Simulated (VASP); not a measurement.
# Fe (Fd-3m) in VASP: single point with RPBE

Aim: the single point of Fe with RPBE.

Program: VASP 6.6.1. These are calculated values, not measurements. Logs are shortened: lines on timing, memory, paths and dates and some standing lists are left out, and cuts for length are marked.

## (1) The cell of the first run

It takes space group Fd-3m (No. 227, cubic). Conventional cell: a = 4.917 Å, b = 4.917 Å, c = 4.917 Å, α = 90.00°, β = 90.00°, γ = 90.00°. Fe (site symmetry -43m) has 4 Fe at 2.13 Å within 2.8 Å.

This isn't the form of Fe at room conditions, which is bcc.

## (2) Single point, RPBE (14.86 Å³/atom)

Input file INCAR:

```
PREC = Accurate ; ENCUT = 690
EDIFF = 1E-6 ; ISMEAR = -1
SIGMA = 0.1 ; LREAL = False
LASPH = True ; NELM = 120
ALGO = Normal ; ISIF = 2
LWAVE = False ; LCHARG = False
GGA = RP ; NBANDS = 23
GGA_COMPAT = False
```

Input file KPOINTS:

```
Automatic mesh
0
Gamma
  12 12 12
```

Input file POSCAR:

```
Fe
1.0
    0.0000000000      2.4583365409      2.4583365409
    2.4583365409      0.0000000000      2.4583365409
    2.4583365409      2.4583365409      0.0000000000
Fe
2
Direct
    0.1250000000      0.1250000000      0.1250000000
    0.8750000000      0.8750000000      0.8750000000
```

Potentials or basis: VASP PAW PBE potentials, release 64 (Fe_sv).

Started as:

```
$ cat potpaw_PBE.64/Fe_sv/POTCAR > POTCAR
$ mpirun -np 1 vasp_std > vasp.out
```

OUTCAR:

```text
PREC = Accurate
   ENCUT = 690
   EDIFF = 1E-6
   ISMEAR = -1
   LREAL = False
   LASPH = True
   NELM = 120
   ISIF = 2
   GGA = RP

 ion  position               nearest neighbor table
   1  0.125  0.125  0.125-   2 2.13   2 2.13   2 2.13   2 2.13
   2  0.875  0.875  0.875-   1 2.13   1 2.13   1 2.13   1 2.13

  LATTYP: Found a face centered cubic cell.
 ALAT       =     4.9166730818

  Lattice vectors:

 A1 = (   0.0000000000,   2.4583365409,   2.4583365409)
 A2 = (   2.4583365409,   0.0000000000,   2.4583365409)
 A3 = (   2.4583365409,   2.4583365409,   0.0000000000)

Analysis of symmetry for initial positions (statically):
=====================================================================
 Subroutine PRICEL returns:
 Original cell was already a primitive cell.

 Routine SETGRP: Setting up the symmetry group for a
 face centered cubic supercell.

 Subroutine GETGRP returns: Found 48 space group operations
 (whereof 12 operations were pure point group operations)
 out of a pool of 48 trial point group operations.

The static configuration has the point symmetry D_3d.
 The point group associated with its full space group is O_h .

Analysis of symmetry for dynamics (positions and initial velocities):
=====================================================================
 Subroutine PRICEL returns:
 Original cell was already a primitive cell.

 Routine SETGRP: Setting up the symmetry group for a
 face centered cubic supercell.

 Subroutine GETGRP returns: Found 48 space group operations
 (whereof 12 operations were pure point group operations)
 out of a pool of 48 trial point group operations.

The dynamic configuration has the point symmetry D_3d.
 The point group associated with its full space group is O_h .

 Subroutine INISYM returns: Found 48 space group operations
 (whereof 12 operations are pure point group operations),
 and found     1 'primitive' translations

----------------------------------------------------------------------------------------

                                     Primitive cell

  volume of cell :      29.7135

  direct lattice vectors                    reciprocal lattice vectors
     0.000000000  2.458336541  2.458336541    -0.203389565  0.203389565  0.203389565
     2.458336541  0.000000000  2.458336541     0.203389565 -0.203389565  0.203389565
     2.458336541  2.458336541  0.000000000     0.203389565  0.203389565 -0.203389565

  length of vectors
     3.476612877  3.476612877  3.476612877     0.352281061  0.352281061  0.352281061

  position of ions in fractional coordinates (direct lattice)
     0.125000000  0.125000000  0.125000000
     0.875000000  0.875000000  0.875000000

  ion indices of the primitive-cell ions
   primitive index   ion index
                 1           1
                 2           2

----------------------------------------------------------------------------------------

 KPOINTS: Automatic mesh

Automatic generation of k-mesh.
 Grid dimensions read from file:
 generate k-points for:   12   12   12

 Generating k-lattice:

  Cartesian coordinates                     Fractional coordinates (reciprocal lattice)
    -0.016949130  0.016949130  0.016949130     0.083333333  0.000000000  0.000000000
     0.016949130 -0.016949130  0.016949130     0.000000000  0.083333333  0.000000000
     0.016949130  0.016949130 -0.016949130     0.000000000  0.000000000  0.083333333

  Length of vectors
     0.029356755  0.029356755  0.029356755

  Shift w.r.t. Gamma in fractional coordinates (k-lattice)
     0.000000000  0.000000000  0.000000000

 Subroutine IBZKPT returns following result:
 ===========================================

 Found     72 irreducible k-points:

 Following reciprocal coordinates:
            Coordinates               Weight
  0.000000  0.000000  0.000000      1.000000
  0.083333  0.000000  0.000000      8.000000
  0.166667  0.000000  0.000000      8.000000
  0.250000  0.000000  0.000000      8.000000
  0.333333  0.000000  0.000000      8.000000
  0.416667  0.000000  0.000000      8.000000
[... 16 lines left out ...]
  0.500000  0.166667  0.000000     24.000000
 -0.416667  0.166667  0.000000     24.000000
 [... further k-points ...]
   k-points           NKPTS =     72   k-points in BZ     NKDIM =     72   number of bands    NBANDS=     23
   number of dos      NEDOS =    301   number of ions     NIONS =      2
   total plane-waves  NPLWV =  27000
   dimension x,y,z NGX =    30 NGY =   30 NGZ =   30
   dimension x,y,z NGXF=    60 NGYF=   60 NGZF=   60
   ions per type =               2
   NGX,Y,Z   is equivalent  to a cutoff of  14.35, 14.35, 14.35 a.u.
   NGXF,Y,Z  is equivalent  to a cutoff of  28.69, 28.69, 28.69 a.u.
 SYSTEM =  unknown system
   PREC   = accura    normal or accurate (medium, high low for compatibility)
   ISTART =      0    job   : 0-new  1-cont  2-samecut
   ICHARG =      2    charge: 1-file 2-atom 10-const
   ISPIN  =      1    spin polarized calculation?
   LNONCOLLINEAR =      F non collinear calculations
   LSORBIT =      F    spin-orbit coupling
   LASPH  =      T    aspherical Exc in radial PAW
   ENCUT  =  690.0 eV  50.71 Ry    7.12 a.u.   7.45  7.45  7.45*2*pi/ulx,y,z
   NELM   =    120;   NELMIN=  2; NELMDL= -5     # of ELM steps
   EDIFF  = 0.1E-05   stopping-criterion for ELM
   LREAL  =      F    real-space projection
   EDIFFG = 0.1E-04   stopping-criterion for IOM
   NSW    =      0    number of steps for IOM
   IBRION =     -1    ionic relax: 0-MD 1-quasi-New 2-CG
   NFREE  =      0    steps in history (QN), initial steepest desc. (CG)
   ISIF   =      2    stress and relaxation
   ISYM   =      2    0-nonsym 1-usesym 2-fastsym
   POTIM  = 0.5000    time-step for ionic-motion
   TEBEG  =    0.0;   TEEND  =   0.0 temperature during run
   PSTRESS=    0.0 pullay stress
   NELECT =      32.0000    total number of electrons
   NUPDOWN=      -1.0000    fix difference up-down
   EMIN   =  10.00;   EMAX   =-10.00  energy-range for DOS
   EFERMI =   0.00;   METHOD = LEGACY
   ISMEAR =    -1;   SIGMA  =   0.10  broadening in eV -4-tet -1-fermi 0-gaus
   EFERMI_NEDOS =   21; number of points for ismear=-14 and -15
   IALGO  =     38    algorithm
   IMIX   =      4    mixing-type and parameters
     AMIX     =   0.40;   BMIX     =  1.00
     AMIX_MAG =   1.60;   BMIX_MAG =  1.00
  volume/ion in A,a.u.               =      14.86       100.26
  Fermi-wavevector in a.u.,A,eV,Ry     =   1.678057  3.171069 38.312329  2.815877
  Thomas-Fermi vector in A             =   2.762214
   LORBIT       =      0    0 simple, 1 ext, 2 COOP (PROOUT), +10 PAW based schemes
   GGA     = RP    functional components
   LHFCALC =     F    Hartree Fock is set to
   AEXX    =    0.0000 exact exchange contribution
   IVDW    =     0    specifies the selected vdW correction
   LEPSILON=     F    determine dielectric tensor
   LRPA    =     F    only Hartree local field effects (RPA)
 non-spin polarized calculation
  energy-cutoff  :      690.00
  volume of cell :       29.71
 maximum number of plane-waves:      1245
 NGX is ok and might be reduce to    30
   NGX = 15   NGY = 15   NGZ = 15

 number of electron      32.0000028 magnetization

 Free energy of the ion-electron system (eV)
  ---------------------------------------------------
  ext. energy  EPLUGINS =         0.00000000
  ---------------------------------------------------
  free energy    TOTEN  =       -13.13257165 eV

  energy without entropy =      -13.04560277  energy(sigma->0) =      -13.08908721

 E-fermi :   8.3249     XC(G=0): -11.6972

 val. band max:        8.3216921739   @ k =   0.4167   0.3333   0.0000
 cond. band min:       8.3291129566   @ k =   0.4167   0.1667   0.0000
 fundamental gap:      0.0074207828
 Fermi energy:         8.3249318565

 k-point     1 :       0.0000    0.0000    0.0000
  band No.  band energies     occupation
      1     -78.8992      2.00000
      2     -78.5418      2.00000
      3     -45.0146      2.00000
      4     -45.0146      2.00000
      5     -45.0146      2.00000
      6     -44.4650      2.00000
[... 15 lines left out ...]
     22      22.2944      0.00000
     23      22.5198      0.00000

 k-point     2 :       0.0833    0.0000    0.0000
  band No.  band energies     occupation
      1     -78.8947      2.00000
      2     -78.5464      2.00000
      3     -45.0191      2.00000
      4     -45.0191      2.00000
      5     -45.0138      2.00000
      6     -44.4664      2.00000
[... 15 lines left out ...]
     22      21.3835      0.00000
     23      22.9265      0.00000

 k-point     3 :       0.1667    0.0000    0.0000
  band No.  band energies     occupation
      1     -78.8817      2.00000
      2     -78.5596      2.00000
      3     -45.0309      2.00000
      4     -45.0309      2.00000
      5     -45.0117      2.00000
      6     -44.4701      2.00000
[... 15 lines left out ...]
     22      20.5245      0.00000
     23      22.2604      0.00000

 k-point     4 :       0.2500    0.0000    0.0000
  band No.  band energies     occupation
      1     -78.8621      2.00000
      2     -78.5795      2.00000
      3     -45.0464      2.00000
      4     -45.0464      2.00000
      5     -45.0095      2.00000
      6     -44.4749      2.00000
[... 15 lines left out ...]
     22      19.8105      0.00000
     23      21.6306      0.00000

 k-point     5 :       0.3333    0.0000    0.0000
  band No.  band energies     occupation
      1     -78.8391      2.00000
      2     -78.6028      2.00000
      3     -45.0614      2.00000
      4     -45.0614      2.00000
      5     -45.0074      2.00000
      6     -44.4798      2.00000
[... 15 lines left out ...]
     22      19.2583      0.00000
     23      21.1621      0.00000

 k-point     6 :       0.4167    0.0000    0.0000
  band No.  band energies     occupation
      1     -78.8189      2.00000
      2     -78.6231      2.00000
      3     -45.0717      2.00000
      4     -45.0717      2.00000
      5     -45.0057      2.00000
      6     -44.4829      2.00000
[... 15 lines left out ...]
     22      18.9013      0.00000
     23      20.8820      0.00000

 k-point     7 :       0.5000    0.0000    0.0000
  band No.  band energies     occupation
      1     -78.8104      2.00000
      2     -78.6318      2.00000
      3     -45.0757      2.00000
      4     -45.0757      2.00000
      5     -45.0051      2.00000
      6     -44.4842      2.00000
[... 353 lines left out ...]
     22      19.4736      0.00000
     23      20.2910      0.00000

 k-point    21 :       0.3333    0.1667    0.0000
  band No.  band energies     occupation
      1     -78.8391      2.00000
      2     -78.6028      2.00000
      3     -45.0852      2.00000
      4     -45.0800      2.00000
      5     -44.9474      2.00000
      6     -44.5373      2.00000
[... 15 lines left out ...]
     22      18.1928      0.00000
     23      20.0620      0.00000

 k-point    22 :       0.4167    0.1667    0.0000
  band No.  band energies     occupation
      1     -78.8162      2.00000
      2     -78.6259      2.00000
      3     -45.1034      2.00000
      4     -45.0894      2.00000
      5     -44.9350      2.00000
      6     -44.5503      2.00000
[... 15 lines left out ...]
     22      17.1083      0.00000
     23      19.9384      0.00000

 k-point    23 :       0.5000    0.1667    0.0000
  band No.  band energies     occupation
      1     -78.7985      2.00000
      2     -78.6438      2.00000
      3     -45.1167      2.00000
      4     -45.0919      2.00000
      5     -44.9287      2.00000
      6     -44.5568      2.00000
[... 15 lines left out ...]
     22      16.9297      0.00000
     23      19.9555      0.00000

 k-point    24 :      -0.4167    0.1667    0.0000
  band No.  band energies     occupation
      1     -78.7959      2.00000
      2     -78.6464      2.00000
      3     -45.1216      2.00000
      4     -45.0870      2.00000
      5     -44.9311      2.00000
      6     -44.5541      2.00000
[... 15 lines left out ...]
     22      17.4806      0.00000
     23      20.1226      0.00000

 [... further k-points ...]

------------------------ aborting loop because EDIFF is reached ----------------------------------------

  FORCE on cell =-STRESS in cart. coord.  units (eV):
  Direction    XX          YY          ZZ          XY          YZ          ZX
  --------------------------------------------------------------------------------------
  -------------------------------------------------------------------------------------
  Total       -0.2213086     -0.2213086     -0.2213086      0.0000000     -0.0000000     -0.0000000
  in kB      -11.9331449    -11.9331449    -11.9331449      0.0000000     -0.0000000     -0.0000000
  external PRESSURE =     -11.9331449 kB  Pullay stress =       0.0000000 kB

 VOLUME and BASIS-vectors are now :
 -----------------------------------------------------------------------------
  energy-cutoff  :      690.00
  volume of cell :       29.71
      direct lattice vectors                 reciprocal lattice vectors
     0.000000000  2.458336541  2.458336541    -0.203389565  0.203389565  0.203389565
     2.458336541  0.000000000  2.458336541     0.203389565 -0.203389565  0.203389565
     2.458336541  2.458336541  0.000000000     0.203389565  0.203389565 -0.203389565

 POSITION                                       TOTAL-FORCE (eV/Angst)
 -----------------------------------------------------------------------------------
      0.61458      0.61458      0.61458        -0.000000     -0.000000     -0.000000
      4.30209      4.30209      4.30209         0.000000      0.000000      0.000000
 -----------------------------------------------------------------------------------
    total drift:                               -0.000000      0.000000      0.000000

  FREE ENERGIE OF THE ION-ELECTRON SYSTEM (eV)
  ---------------------------------------------------
  free  energy   TOTEN  =       -13.1325716544 eV

  energy  without entropy=      -13.0456027727  energy(sigma->0) =      -13.08908721
```

It took 2.3 min on 1 thread of Intel Xeon Platinum 8259CL at 2.50GHz (Skylake/Cascade Lake), shared host; peak memory 0.2 GiB.

What came out:

```yaml
Free_energy: -13.1326 eV
Pressure: -1.2 GPa
Band_gap_on_the_k_mesh: zero (bands 16 and 17 overlap by 0.64 eV)
```

Caveat: the PAW data sets were made with another functional, which shifts forces and pressure a little; the run has no spin polarisation. Spin polarisation is off, so any magnetic state and its effect on volume and gap are missing.
